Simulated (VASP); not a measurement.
# TiSi2 (Immm) in VASP: single point with r2SCAN

Aim: the single point of TiSi2 with r2SCAN.

Program: VASP 6.6.1. These are calculated values, not measurements. Logs are shortened: lines on timing, memory, paths and dates and some standing lists are left out, and cuts for length are marked.

**1. The cell of the first run**

Symmetry: Immm, No. 71, orthorhombic system. Conventional cell: a = 2.799 Å, b = 3.223 Å, c = 7.946 Å, α = 90.00°, β = 90.00°, γ = 90.00°. Ti (site symmetry mmm) has 10 Si at 2.53 to 2.61 Å and 4 Ti at 2.80 to 3.22 Å within 3.3 Å. Si (site symmetry mm2) has 9 Si at 2.47 to 3.22 Å and 5 Ti at 2.53 to 2.61 Å within 3.3 Å.

**2. Single point, r2SCAN (strain -0.050 along x and y, -0.050 along z)**

POSCAR reads:

```
TiSi2
1.0
   -1.3995686109      1.6112692280      3.9732285363
    1.3995686109     -1.6112692280      3.9732285363
    1.3995686109      1.6112692280     -3.9732285363
Ti Si
1 2
Direct
    0.0000000000      0.0000000000      0.0000000000
    0.3288000629      0.3288000629      0.0000000000
    0.6711999371      0.6711999371      0.0000000000
```

INCAR.step1 reads:

```
  PREC = Accurate
  ENCUT = 520
  ISMEAR = 0
  SIGMA = 0.15
  LREAL = False
  LASPH = True
  NELM = 100
  NBANDS = 17
  GGA = PE
  ALGO = Normal
  EDIFF = 1E-4
  LWAVE = True
  LCHARG = False
```

INCAR.step2 reads:

```
  PREC = Accurate
  ENCUT = 520
  EDIFF = 1E-6
  ISMEAR = 0
  SIGMA = 0.15
  LREAL = False
  LASPH = True
  NELM = 100
  ALGO = Normal
  ISIF = 2
  LWAVE = False
  LCHARG = True
  METAGGA = R2SCAN
  LMIXTAU = True
  LELF = True
  LVHAR = True
  NBANDS = 17
  ISTART = 1
```

KPOINTS reads:

```
Automatic mesh
0
Gamma
  22 22 22
```

Potentials or basis: VASP PAW PBE potentials, release 64 (Ti_sv, Si).

Launch:

```console
$ cat potpaw_PBE.64/Ti_sv/POTCAR potpaw_PBE.64/Si/POTCAR > POTCAR
$ cp INCAR.step1 INCAR
$ mpirun -np 1 vasp_std > vasp.out
$ cp INCAR.step2 INCAR
$ mpirun -np 1 vasp_std > vasp.out
```

OUTCAR:

```text
PREC = Accurate
   ENCUT = 520
   EDIFF = 1E-6
   ISMEAR = 0
   LREAL = False
   LASPH = True
   NELM = 100
   ISIF = 2
   METAGGA = R2SCAN
   ISTART = 1

 ion  position               nearest neighbor table
   1  0.000  0.000  0.000-   2 2.53   3 2.53   3 2.53   3 2.53   3 2.53   2 2.53   2 2.53   2 2.53
                             2 2.61   3 2.61
   2  0.329  0.329  0.000-   3 2.47   3 2.47   3 2.47   3 2.47   1 2.53   1 2.53   1 2.53   1 2.53
                             1 2.61   3 2.72
   3  0.671  0.671  0.000-   2 2.47   2 2.47   2 2.47   2 2.47   1 2.53   1 2.53   1 2.53   1 2.53
                             1 2.61   2 2.72

  LATTYP: Found a body centered orthorhombic cell.
 ALAT       =     2.7991372218
 B/A-ratio  =     1.1512613354
 C/A-ratio  =     2.8388951462

  Lattice vectors:

 A1 = (  -1.3995686109,   1.6112692280,   3.9732285363)
 A2 = (   1.3995686109,  -1.6112692280,   3.9732285363)
 A3 = (   1.3995686109,   1.6112692280,  -3.9732285363)

Analysis of symmetry for initial positions (statically):
=====================================================================
 Subroutine PRICEL returns:
 Original cell was already a primitive cell.

 Routine SETGRP: Setting up the symmetry group for a
 body centered orthorhombic supercell.

 Subroutine GETGRP returns: Found  8 space group operations
 (whereof  8 operations were pure point group operations)
 out of a pool of  8 trial point group operations.

The static configuration has the point symmetry D_2h.

Analysis of symmetry for dynamics (positions and initial velocities):
=====================================================================
 Subroutine PRICEL returns:
 Original cell was already a primitive cell.

 Routine SETGRP: Setting up the symmetry group for a
 body centered orthorhombic supercell.

 Subroutine GETGRP returns: Found  8 space group operations
 (whereof  8 operations were pure point group operations)
 out of a pool of  8 trial point group operations.

The dynamic configuration has the point symmetry D_2h.

 Subroutine INISYM returns: Found  8 space group operations
 (whereof  8 operations are pure point group operations),
 and found     1 'primitive' translations

----------------------------------------------------------------------------------------

                                     Primitive cell

  volume of cell :      35.8398

  direct lattice vectors                    reciprocal lattice vectors
    -1.399568611  1.611269228  3.973228536     0.000000000  0.310314373  0.125842245
     1.399568611 -1.611269228  3.973228536     0.357252939  0.000000000  0.125842245
     1.399568611  1.611269228 -3.973228536     0.357252939  0.310314373  0.000000000

  length of vectors
     4.510158071  4.510158071  4.510158071     0.334860091  0.378768971  0.473206797

  position of ions in fractional coordinates (direct lattice)
     0.000000000  0.000000000  0.000000000
     0.328800063  0.328800063  0.000000000
     0.671199937  0.671199937  0.000000000

  ion indices of the primitive-cell ions
   primitive index   ion index
                 1           1
                 2           2
                 3           3

----------------------------------------------------------------------------------------

 KPOINTS: Automatic mesh

Automatic generation of k-mesh.
 Grid dimensions read from file:
 generate k-points for:   22   22   22

 Generating k-lattice:

  Cartesian coordinates                     Fractional coordinates (reciprocal lattice)
     0.000000000  0.014105199  0.005720102     0.045454545 -0.000000000  0.000000000
     0.016238770  0.000000000  0.005720102    -0.000000000  0.045454545  0.000000000
     0.016238770  0.014105199  0.000000000     0.000000000  0.000000000  0.045454545

  Length of vectors
     0.015220913  0.017216771  0.021509400

  Shift w.r.t. Gamma in fractional coordinates (k-lattice)
     0.000000000  0.000000000  0.000000000

 Subroutine IBZKPT returns following result:
 ===========================================

 Found   1530 irreducible k-points:

 Following reciprocal coordinates:
            Coordinates               Weight
  0.000000  0.000000  0.000000      1.000000
  0.045455 -0.000000  0.000000      4.000000
  0.090909 -0.000000  0.000000      4.000000
  0.136364  0.000000  0.000000      4.000000
  0.181818  0.000000  0.000000      4.000000
  0.227273 -0.000000  0.000000      4.000000
[... 16 lines left out ...]
  0.454545  0.045455  0.000000      8.000000
  0.500000  0.045455  0.000000      8.000000
 [... further k-points ...]
   k-points           NKPTS =   1530   k-points in BZ     NKDIM =   1530   number of bands    NBANDS=     17
   number of dos      NEDOS =    301   number of ions     NIONS =      3
   total plane-waves  NPLWV =  46656
   dimension x,y,z NGX =    36 NGY =   36 NGZ =   36
   dimension x,y,z NGXF=    72 NGYF=   72 NGZF=   72
   ions per type =               1   2
   NGX,Y,Z   is equivalent  to a cutoff of  13.27, 13.27, 13.27 a.u.
   NGXF,Y,Z  is equivalent  to a cutoff of  26.54, 26.54, 26.54 a.u.
 SYSTEM =  unknown system
   PREC   = accura    normal or accurate (medium, high low for compatibility)
   ISTART =      1    job   : 0-new  1-cont  2-samecut
   ICHARG =      0    charge: 1-file 2-atom 10-const
   ISPIN  =      1    spin polarized calculation?
   LNONCOLLINEAR =      F non collinear calculations
   LSORBIT =      F    spin-orbit coupling
   LASPH  =      T    aspherical Exc in radial PAW
   ENCUT  =  520.0 eV  38.22 Ry    6.18 a.u.   8.39  8.39  8.39*2*pi/ulx,y,z
   NELM   =    100;   NELMIN=  2; NELMDL=  0     # of ELM steps
   EDIFF  = 0.1E-05   stopping-criterion for ELM
   LREAL  =      F    real-space projection
   EDIFFG = 0.1E-04   stopping-criterion for IOM
   NSW    =      0    number of steps for IOM
   IBRION =     -1    ionic relax: 0-MD 1-quasi-New 2-CG
   NFREE  =      0    steps in history (QN), initial steepest desc. (CG)
   ISIF   =      2    stress and relaxation
   ISYM   =      2    0-nonsym 1-usesym 2-fastsym
   POTIM  = 0.5000    time-step for ionic-motion
   TEBEG  =    0.0;   TEEND  =   0.0 temperature during run
   PSTRESS=    0.0 pullay stress
   NELECT =      20.0000    total number of electrons
   NUPDOWN=      -1.0000    fix difference up-down
   EMIN   =  10.00;   EMAX   =-10.00  energy-range for DOS
   EFERMI =   0.00;   METHOD = LEGACY
   ISMEAR =     0;   SIGMA  =   0.15  broadening in eV -4-tet -1-fermi 0-gaus
   EFERMI_NEDOS =   21; number of points for ismear=-14 and -15
   IALGO  =     38    algorithm
   IMIX   =      4    mixing-type and parameters
     AMIX     =   0.40;   BMIX     =  1.00
     AMIX_MAG =   1.60;   BMIX_MAG =  1.00
  volume/ion in A,a.u.               =      11.95        80.62
  Fermi-wavevector in a.u.,A,eV,Ry     =   1.347813  2.546997 24.716331  1.816599
  Thomas-Fermi vector in A             =   2.475533
   LORBIT       =      0    0 simple, 1 ext, 2 COOP (PROOUT), +10 PAW based schemes
   METAGGA = R2SCAN    functional components
   LHFCALC =     F    Hartree Fock is set to
   AEXX    =    0.0000 exact exchange contribution
   IVDW    =     0    specifies the selected vdW correction
   LEPSILON=     F    determine dielectric tensor
   LRPA    =     F    only Hartree local field effects (RPA)
 non-spin polarized calculation
 Gauss-broadening in eV      SIGMA  =   0.15
  energy-cutoff  :      520.00
  volume of cell :       35.84
 maximum number of plane-waves:       983
 NGX is ok and might be reduce to    36

 number of electron      20.0000000 magnetization

 Free energy of the ion-electron system (eV)
  ---------------------------------------------------
  ext. energy  EPLUGINS =         0.00000000
  ---------------------------------------------------
  free energy    TOTEN  =       -31.00227774 eV

  energy without entropy =      -30.99042517  energy(sigma->0) =      -30.99635146

 E-fermi :  12.2188     XC(G=0): -13.3828

 val. band max:       12.2173768706   @ k =   0.1818   0.4091   0.0000
 cond. band min:      12.2194627442   @ k =   0.0909  -0.3182   0.0455
 fundamental gap:      0.0020858737
 Fermi energy:        12.2187573792

 k-point     1 :       0.0000    0.0000    0.0000
  band No.  band energies     occupation
      1     -45.8157      2.00000
      2     -21.1859      2.00000
      3     -21.1172      2.00000
      4     -20.7759      2.00000
      5      -2.3450      2.00000
      6       6.4274      2.00000
[... 9 lines left out ...]
     16      19.0149      0.00000
     17      19.1888      0.00000

 k-point     2 :       0.0455   -0.0000    0.0000
  band No.  band energies     occupation
      1     -45.8154      2.00000
      2     -21.1856      2.00000
      3     -21.1216      2.00000
      4     -20.7756      2.00000
      5      -2.3077      2.00000
      6       6.3944      2.00000
[... 9 lines left out ...]
     16      19.0939      0.00000
     17      19.1355      0.00000

 k-point     3 :       0.0909   -0.0000    0.0000
  band No.  band energies     occupation
      1     -45.8144      2.00000
      2     -21.1847      2.00000
      3     -21.1344      2.00000
      4     -20.7747      2.00000
      5      -2.1962      2.00000
      6       6.2971      2.00000
[... 9 lines left out ...]
     16      19.0392      0.00000
     17      19.3263      0.00000

 k-point     4 :       0.1364    0.0000    0.0000
  band No.  band energies     occupation
      1     -45.8129      2.00000
      2     -21.1833      2.00000
      3     -21.1543      2.00000
      4     -20.7733      2.00000
      5      -2.0122      2.00000
      6       6.1311      2.00000
[... 9 lines left out ...]
     16      18.9556      0.00000
     17      19.7094      0.00000

 k-point     5 :       0.1818    0.0000    0.0000
  band No.  band energies     occupation
      1     -45.8109      2.00000
      2     -21.1830      2.00000
      3     -21.1784      2.00000
      4     -20.7715      2.00000
      5      -1.7579      2.00000
      6       5.8679      2.00000
[... 9 lines left out ...]
     16      18.8934      0.00000
     17      20.2663      0.00000

 k-point     6 :       0.2273   -0.0000    0.0000
  band No.  band energies     occupation
      1     -45.8086      2.00000
      2     -21.2094      2.00000
      3     -21.1789      2.00000
      4     -20.7695      2.00000
      5      -1.4366      2.00000
      6       5.4653      2.00000
[... 9 lines left out ...]
     16      19.4389      0.00000
     17      21.0336      0.00000
[... 281 lines left out ...]
 k-point    21 :       0.3636    0.0455    0.0000
  band No.  band energies     occupation
      1     -45.8004      2.00000
      2     -21.2913      2.00000
      3     -21.1718      2.00000
      4     -20.7761      2.00000
      5      -0.0151      2.00000
      6       3.5962      2.00000
[... 9 lines left out ...]
     16      20.6031      0.00000
     17      21.5548      0.00000

 k-point    22 :       0.4091    0.0455    0.0000
  band No.  band energies     occupation
      1     -45.7988      2.00000
      2     -21.3106      2.00000
      3     -21.1700      2.00000
      4     -20.7746      2.00000
      5       0.5287      2.00000
      6       2.9289      2.00000
[... 9 lines left out ...]
     16      20.3107      0.00000
     17      21.3850      0.00000

 k-point    23 :       0.4545    0.0455    0.0000
  band No.  band energies     occupation
      1     -45.7978      2.00000
      2     -21.3229      2.00000
      3     -21.1688      2.00000
      4     -20.7737      2.00000
      5       1.1125      2.00000
      6       2.2642      2.00000
[... 9 lines left out ...]
     16      20.0688      0.00000
     17      21.3012      0.00000

 k-point    24 :       0.5000    0.0455    0.0000
  band No.  band energies     occupation
      1     -45.7975      2.00000
      2     -21.3270      2.00000
      3     -21.1681      2.00000
      4     -20.7734      2.00000
      5       1.6095      2.00000
      6       1.7379      2.00000
[... 9 lines left out ...]
     16      19.9729      0.00000
     17      21.3867      0.00000

 [... further k-points ...]

------------------------ aborting loop because EDIFF is reached ----------------------------------------

  FORCE on cell =-STRESS in cart. coord.  units (eV):
  Direction    XX          YY          ZZ          XY          YZ          ZX
  --------------------------------------------------------------------------------------
  -------------------------------------------------------------------------------------
  Total        6.3636758      7.4904149      7.6247087      0.0000000      0.0000000      0.0000000
  in kB      284.4806851    334.8502404    340.8536873      0.0000000      0.0000000      0.0000000
  external PRESSURE =     320.0615376 kB  Pullay stress =       0.0000000 kB

 VOLUME and BASIS-vectors are now :
 -----------------------------------------------------------------------------
  energy-cutoff  :      520.00
  volume of cell :       35.84
      direct lattice vectors                 reciprocal lattice vectors
    -1.399568611  1.611269228  3.973228536     0.000000000  0.310314373  0.125842245
     1.399568611 -1.611269228  3.973228536     0.357252939  0.000000000  0.125842245
     1.399568611  1.611269228 -3.973228536     0.357252939  0.310314373  0.000000000

 POSITION                                       TOTAL-FORCE (eV/Angst)
 -----------------------------------------------------------------------------------
      0.00000      0.00000      0.00000        -0.000000     -0.000000     -0.000000
      0.00000      0.00000      2.61280        -0.000000     -0.000000     -0.077177
      0.00000      0.00000      5.33366         0.000000      0.000000      0.077177
 -----------------------------------------------------------------------------------
    total drift:                               -0.000000      0.000000      0.000000

  FREE ENERGIE OF THE ION-ELECTRON SYSTEM (eV)
  ---------------------------------------------------
  free  energy   TOTEN  =       -31.0022777365 eV

  energy  without entropy=      -30.9904251750  energy(sigma->0) =      -30.99635146
```

Run time: 2.5 h. Hardware: 1 thread of Oxide Virtual Turin-like, shared host; peak memory 0.92 GiB.

Results:

```
Free energy            : -31.0023 eV
Pressure               : 32.0 GPa
Largest force          : 0.077 eV/Å
Band gap on the k mesh : zero (bands 10 and 11 overlap by 3.02 eV)
```

Forces in eV/Å, atoms in the order of the input:
```
Ti   0.000  0.000  0.000
Si   0.000  0.000 -0.077
Si   0.000  0.000  0.077
```

Levels at points of the mesh, in eV from the Fermi level:
| k point | band 6 | band 7 | band 8 | band 9 | band 10 | band 11 | band 12 | band 13 | band 14 | band 15 |
| --- | --- | --- | --- | --- | --- | --- | --- | --- | --- | --- |
| (0.00, 0.00, 0.00) | -5.79 | -4.14 | -2.56 | -0.96 | 0.94 | 2.42 | 3.17 | 4.08 | 5.00 | 5.25 |
| (0.50, 0.00, 0.00) | -10.56 | -5.07 | -4.25 | -0.94 | 1.22 | 2.59 | 3.53 | 4.79 | 4.85 | 6.62 |
| (0.00, 0.50, 0.00) | -9.28 | -4.19 | -3.89 | -1.08 | -0.63 | 1.14 | 3.33 | 4.50 | 5.00 | 5.96 |
| (0.50, 0.50, 0.00) | -6.64 | -6.18 | -4.64 | -3.53 | -1.71 | -0.69 | 3.75 | 3.95 | 3.96 | 4.78 |
| (0.50, 0.50, 0.50) | -10.07 | -1.82 | -1.38 | -0.68 | 0.66 | 2.58 | 3.02 | 3.26 | 4.83 | 5.24 |

Caveat: the cell differs from its parent crystal (strain -0.050 along x and y, -0.050 along z); the stress differs along the axes, from 28 to 34 GPa; the PAW data sets were made with another functional, which shifts forces and pressure a little.
